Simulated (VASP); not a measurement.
# Si2Sb2Te (P6mm) in VASP: single point with PBE

Aim: the single point of Si2Sb2Te with PBE.

Program: VASP 6.6.1. These are calculated values, not measurements. Logs are shortened: lines on timing, memory, paths and dates and some standing lists are left out, and cuts for length are marked.

## Step 1: The cell of the first run

Symmetry: P6mm, No. 183, hexagonal system. The conventional cell has a = 5.066 Å, b = 5.066 Å, c = 5.691 Å, α = 90.00°, β = 90.00°, γ = 120.00°. Within 3.7 Å of Si (site symmetry 3m) lie 2 Sb at 2.83 to 2.86 Å and 3 Si at 2.92 Å and 3 Te at 2.93 Å. Within 3.7 Å of Sb (site symmetry 3m) lie 2 Si at 2.83 to 2.86 Å and 3 Sb at 2.92 Å. Te (site symmetry 6mm) has 6 Si at 2.93 Å within 3.9 Å.

The cell was generated, and may not be a known phase.

## Step 2: Single point, PBE

INCAR

```
PREC = Accurate
ENCUT = 500
EDIFF = 1E-6
ISMEAR = 0
SIGMA = 0.2
LREAL = False
LASPH = True
NELM = 120
ALGO = Normal
ISIF = 2
LWAVE = False
LCHARG = True
GGA = PE
LELF = True
LVHAR = True
NBANDS = 20
GGA_COMPAT = False
```

KPOINTS

```
regular mesh
0
Gamma
  4 4 3
```

POSCAR

```
Si2Sb2Te
1.0
    5.0656948586      0.0000000028      0.0000000000
   -2.5328474318      4.3870204340      0.0000000000
    0.0000000000      0.0000000000      5.6909998614
Si Sb Te
2 2 1
Direct
    0.3333333333      0.6666666667      0.4483776730
    0.6666666667      0.3333333333      0.4483776730
    0.3333333333      0.6666666667      0.9505732731
    0.6666666667      0.3333333333      0.9505732731
    0.0000000000      0.0000000000      0.4560518379
```

Potentials or basis: VASP PAW PBE potentials, release 64 (Si, Sb, Te).

Started as:

```
$ cat potpaw_PBE.64/Si/POTCAR potpaw_PBE.64/Sb/POTCAR potpaw_PBE.64/Te/POTCAR > POTCAR
$ mpirun -np 1 vasp_std > vasp.out
```

OUTCAR:

```text
PREC = Accurate
   ENCUT = 500
   EDIFF = 1E-6
   ISMEAR = 0
   LREAL = False
   LASPH = True
   NELM = 120
   ISIF = 2
   GGA = PE

 ion  position               nearest neighbor table
   1  0.333  0.667  0.448-   3 2.83   3 2.86   2 2.92   2 2.92   2 2.92   5 2.93   5 2.93   5 2.93

   2  0.667  0.333  0.448-   4 2.83   4 2.86   1 2.92   1 2.92   1 2.92   5 2.93   5 2.93   5 2.93

   3  0.333  0.667  0.951-   1 2.83   1 2.86   4 2.92   4 2.92   4 2.92
   4  0.667  0.333  0.951-   2 2.83   2 2.86   3 2.92   3 2.92   3 2.92
   5  0.000  0.000  0.456-   1 2.93   2 2.93   2 2.93   1 2.93   2 2.93   1 2.93

  LATTYP: Found a hexagonal cell.
 ALAT       =     5.0656948586
 C/A-ratio  =     1.1234391372

  Lattice vectors:

 A1 = (   5.0656948586,   0.0000000028,   0.0000000000)
 A2 = (  -2.5328474318,   4.3870204340,   0.0000000000)
 A3 = (   0.0000000000,   0.0000000000,   5.6909998614)

Analysis of symmetry for initial positions (statically):
=====================================================================
 Subroutine PRICEL returns:
 Original cell was already a primitive cell.

 Routine SETGRP: Setting up the symmetry group for a
 hexagonal supercell.

 Subroutine GETGRP returns: Found 12 space group operations
 (whereof 12 operations were pure point group operations)
 out of a pool of 24 trial point group operations.

The static configuration has the point symmetry C_6v.

Analysis of symmetry for dynamics (positions and initial velocities):
=====================================================================
 Subroutine PRICEL returns:
 Original cell was already a primitive cell.

 Routine SETGRP: Setting up the symmetry group for a
 hexagonal supercell.

 Subroutine GETGRP returns: Found 12 space group operations
 (whereof 12 operations were pure point group operations)
 out of a pool of 24 trial point group operations.

The dynamic configuration has the point symmetry C_6v.

 Subroutine INISYM returns: Found 12 space group operations
 (whereof 12 operations are pure point group operations),
 and found     1 'primitive' translations

----------------------------------------------------------------------------------------

                                     Primitive cell

  volume of cell :     126.4728

  direct lattice vectors                    reciprocal lattice vectors
     5.065694859  0.000000003  0.000000000     0.197406284  0.113972572  0.000000000
    -2.532847432  4.387020434  0.000000000    -0.000000000  0.227945143  0.000000000
     0.000000000  0.000000000  5.690999861     0.000000000  0.000000000  0.175716047

  length of vectors
     5.065694859  5.065694859  5.690999861     0.227945143  0.227945143  0.175716047

  position of ions in fractional coordinates (direct lattice)
     0.333333333  0.666666667  0.448377673
     0.666666667  0.333333333  0.448377673
     0.333333333  0.666666667  0.950573273
     0.666666667  0.333333333  0.950573273
     0.000000000  0.000000000  0.456051838

  ion indices of the primitive-cell ions
   primitive index   ion index
                 1           1
                 2           2
                 3           3
                 4           4
                 5           5

----------------------------------------------------------------------------------------

 KPOINTS: regular mesh

Automatic generation of k-mesh.
 Grid dimensions read from file:
 generate k-points for:    4    4    3

 Generating k-lattice:

  Cartesian coordinates                     Fractional coordinates (reciprocal lattice)
     0.049351571  0.028493143  0.000000000     0.250000000  0.000000000  0.000000000
    -0.000000000  0.056986286  0.000000000     0.000000000  0.250000000  0.000000000
     0.000000000  0.000000000  0.058572016     0.000000000  0.000000000  0.333333333

  Length of vectors
     0.056986286  0.056986286  0.058572016

  Shift w.r.t. Gamma in fractional coordinates (k-lattice)
     0.000000000  0.000000000  0.000000000

 Subroutine IBZKPT returns following result:
 ===========================================

 Found      8 irreducible k-points:

 Following reciprocal coordinates:
            Coordinates               Weight
  0.000000  0.000000  0.000000      1.000000
  0.250000  0.000000  0.000000      6.000000
  0.500000  0.000000  0.000000      3.000000
  0.250000  0.250000  0.000000      6.000000
  0.000000  0.000000  0.333333      2.000000
  0.250000  0.000000  0.333333     12.000000
  0.500000  0.000000  0.333333      6.000000
  0.250000  0.250000  0.333333     12.000000
   k-points           NKPTS =      8   k-points in BZ     NKDIM =      8   number of bands    NBANDS=     20
   number of dos      NEDOS =    301   number of ions     NIONS =      5
   total plane-waves  NPLWV =  67200
   dimension x,y,z NGX =    40 NGY =   40 NGZ =   42
   dimension x,y,z NGXF=    80 NGYF=   80 NGZF=   84
   ions per type =               2   2   1
   NGX,Y,Z   is equivalent  to a cutoff of  13.13, 13.13, 12.27 a.u.
   NGXF,Y,Z  is equivalent  to a cutoff of  26.25, 26.25, 24.54 a.u.
 SYSTEM =  unknown system
   PREC   = accura    normal or accurate (medium, high low for compatibility)
   ISTART =      0    job   : 0-new  1-cont  2-samecut
   ICHARG =      2    charge: 1-file 2-atom 10-const
   ISPIN  =      1    spin polarized calculation?
   LNONCOLLINEAR =      F non collinear calculations
   LSORBIT =      F    spin-orbit coupling
   LASPH  =      T    aspherical Exc in radial PAW
   ENCUT  =  500.0 eV  36.75 Ry    6.06 a.u.   9.24  9.24 10.38*2*pi/ulx,y,z
   NELM   =    120;   NELMIN=  2; NELMDL= -5     # of ELM steps
   EDIFF  = 0.1E-05   stopping-criterion for ELM
   LREAL  =      F    real-space projection
   EDIFFG = 0.1E-04   stopping-criterion for IOM
   NSW    =      0    number of steps for IOM
   IBRION =     -1    ionic relax: 0-MD 1-quasi-New 2-CG
   NFREE  =      0    steps in history (QN), initial steepest desc. (CG)
   ISIF   =      2    stress and relaxation
   ISYM   =      2    0-nonsym 1-usesym 2-fastsym
   POTIM  = 0.5000    time-step for ionic-motion
   TEBEG  =    0.0;   TEEND  =   0.0 temperature during run
   PSTRESS=    0.0 pullay stress
   NELECT =      24.0000    total number of electrons
   NUPDOWN=      -1.0000    fix difference up-down
   EMIN   =  10.00;   EMAX   =-10.00  energy-range for DOS
   EFERMI =   0.00;   METHOD = LEGACY
   ISMEAR =     0;   SIGMA  =   0.20  broadening in eV -4-tet -1-fermi 0-gaus
   EFERMI_NEDOS =   21; number of points for ismear=-14 and -15
   IALGO  =     38    algorithm
   IMIX   =      4    mixing-type and parameters
     AMIX     =   0.40;   BMIX     =  1.00
     AMIX_MAG =   1.60;   BMIX_MAG =  1.00
  volume/ion in A,a.u.               =      25.29       170.70
  Fermi-wavevector in a.u.,A,eV,Ry     =   0.940761  1.777781 12.041592  0.885032
  Thomas-Fermi vector in A             =   2.068205
   LORBIT       =      0    0 simple, 1 ext, 2 COOP (PROOUT), +10 PAW based schemes
   GGA     = PE    functional components
   LHFCALC =     F    Hartree Fock is set to
   AEXX    =    0.0000 exact exchange contribution
   IVDW    =     0    specifies the selected vdW correction
   LEPSILON=     F    determine dielectric tensor
   LRPA    =     F    only Hartree local field effects (RPA)
 non-spin polarized calculation
 Gauss-broadening in eV      SIGMA  =   0.20
  energy-cutoff  :      500.00
  volume of cell :      126.47
 maximum number of plane-waves:      3219
 NGX is ok and might be reduce to    40

 number of electron      24.0000000 magnetization

 Free energy of the ion-electron system (eV)
  ---------------------------------------------------
  ext. energy  EPLUGINS =         0.00000000
  ---------------------------------------------------
  free energy    TOTEN  =       -20.48380899 eV

  energy without entropy =      -20.40533342  energy(sigma->0) =      -20.44457120

 E-fermi :   7.2810     XC(G=0):  -9.7575

 val. band max:        7.2361419236   @ k =   0.2500   0.0000   0.3333
 cond. band min:       7.3310968965   @ k =   0.5000   0.0000   0.3333
 fundamental gap:      0.0949549730
 Fermi energy:         7.2810004175

 k-point     1 :       0.0000    0.0000    0.0000
  band No.  band energies     occupation
      1      -5.9476      2.00000
      2      -3.5077      2.00000
      3       0.0461      2.00000
      4       1.0236      2.00000
      5       1.4200      2.00000
      6       3.1682      2.00000
[... 12 lines left out ...]
     19      12.1207      0.00000
     20      12.4312      0.00000

 k-point     2 :       0.2500    0.0000    0.0000
  band No.  band energies     occupation
      1      -5.5246      2.00000
      2      -3.4292      2.00000
      3      -1.2808      2.00000
      4      -0.0083      2.00000
      5       1.8338      2.00000
      6       1.9705      2.00000
[... 12 lines left out ...]
     19      11.8623      0.00000
     20      12.9232      0.00000

 k-point     3 :       0.5000    0.0000    0.0000
  band No.  band energies     occupation
      1      -4.6384      2.00000
      2      -3.9420      2.00000
      3      -2.0999      2.00000
      4      -0.5482      2.00000
      5       1.5102      2.00000
      6       1.6784      2.00000
[... 12 lines left out ...]
     19      12.2180      0.00000
     20      13.0005      0.00000

 k-point     4 :       0.2500    0.2500    0.0000
  band No.  band energies     occupation
      1      -4.7783      2.00000
      2      -3.5109      2.00000
      3      -2.5638      2.00000
      4      -0.3838      2.00000
      5       0.8342      2.00000
      6       2.6190      2.00000
[... 12 lines left out ...]
     19      12.0476      0.00000
     20      12.8496      0.00000

 k-point     5 :       0.0000    0.0000    0.3333
  band No.  band energies     occupation
      1      -5.6309      2.00000
      2      -4.1533      2.00000
      3       0.2431      2.00000
      4       0.4473      2.00000
      5       2.4098      2.00000
      6       3.2551      2.00000
[... 12 lines left out ...]
     19      13.1244      0.00000
     20      13.1244      0.00000

 k-point     6 :       0.2500    0.0000    0.3333
  band No.  band energies     occupation
      1      -5.2400      2.00000
      2      -3.8372      2.00000
      3      -1.0761      2.00000
      4      -0.6528      2.00000
      5       1.1685      2.00000
      6       2.2566      2.00000
[... 12 lines left out ...]
     19      11.8965      0.00000
     20      12.2286      0.00000

 k-point     7 :       0.5000    0.0000    0.3333
  band No.  band energies     occupation
      1      -4.5560      2.00000
      2      -3.5389      2.00000
      3      -2.0266      2.00000
      4      -1.8060      2.00000
      5       0.4798      2.00000
      6       1.8073      2.00000
[... 12 lines left out ...]
     19      11.2236      0.00000
     20      11.3360      0.00000

 k-point     8 :       0.2500    0.2500    0.3333
  band No.  band energies     occupation
      1      -4.6194      2.00000
      2      -3.3844      2.00000
      3      -2.1622      2.00000
      4      -1.4873      2.00000
      5      -0.4248      2.00000
      6       2.5979      2.00000
[... 12 lines left out ...]
     19      11.8640      0.00000
     20      12.1633      0.00000

------------------------ aborting loop because EDIFF is reached ----------------------------------------

  FORCE on cell =-STRESS in cart. coord.  units (eV):
  Direction    XX          YY          ZZ          XY          YZ          ZX
  --------------------------------------------------------------------------------------
  -------------------------------------------------------------------------------------
  Total        0.0065525      0.0065525     -0.0688873     -0.0000000      0.0000000     -0.0000000
  in kB        0.0830081      0.0830081     -0.8726745     -0.0000000      0.0000000     -0.0000000
  external PRESSURE =      -0.2355528 kB  Pullay stress =       0.0000000 kB

 VOLUME and BASIS-vectors are now :
 -----------------------------------------------------------------------------
  energy-cutoff  :      500.00
  volume of cell :      126.47
      direct lattice vectors                 reciprocal lattice vectors
     5.065694859  0.000000003  0.000000000     0.197406284  0.113972572  0.000000000
    -2.532847432  4.387020434  0.000000000    -0.000000000  0.227945143  0.000000000
     0.000000000  0.000000000  5.690999861     0.000000000  0.000000000  0.175716047

 POSITION                                       TOTAL-FORCE (eV/Angst)
 -----------------------------------------------------------------------------------
     -0.00000      2.92468      2.55172         0.000000     -0.000000      0.000273
      2.53285      1.46234      2.55172         0.000000     -0.000000      0.000273
     -0.00000      2.92468      5.40971        -0.000000      0.000000      0.000506
      2.53285      1.46234      5.40971         0.000000      0.000000      0.000506
      0.00000      0.00000      2.59539        -0.000000     -0.000000     -0.001557
 -----------------------------------------------------------------------------------
    total drift:                               -0.000000     -0.000000     -0.000079

  FREE ENERGIE OF THE ION-ELECTRON SYSTEM (eV)
  ---------------------------------------------------
  free  energy   TOTEN  =       -20.4838089859 eV

  energy  without entropy=      -20.4053334166  energy(sigma->0) =      -20.44457120
```

Run time: 25 s. Hardware: 1 thread of Intel Xeon 8481C, shared host; peak memory 0.25 GiB.

What came out:

| Quantity | Value |
| --- | --- |
| Free energy | -20.4838 eV |
| Pressure | 0.0 GPa |
| Band gap on the k mesh | zero (bands 12 and 13 overlap by 1.54 eV) |

Stress tensor (GPa, compression positive):
```
 0.01  0.00  0.00
 0.00  0.01  0.00
 0.00  0.00 -0.09
```

Caveat: the k points lie up to 0.37 Å⁻¹ apart, too coarse for converged energies and pressures of a metal; spin-orbit coupling is left out, which moves the levels of the heavy elements.

The gap in the log of VASP goes by the Fermi energy; the results here count the filled bands.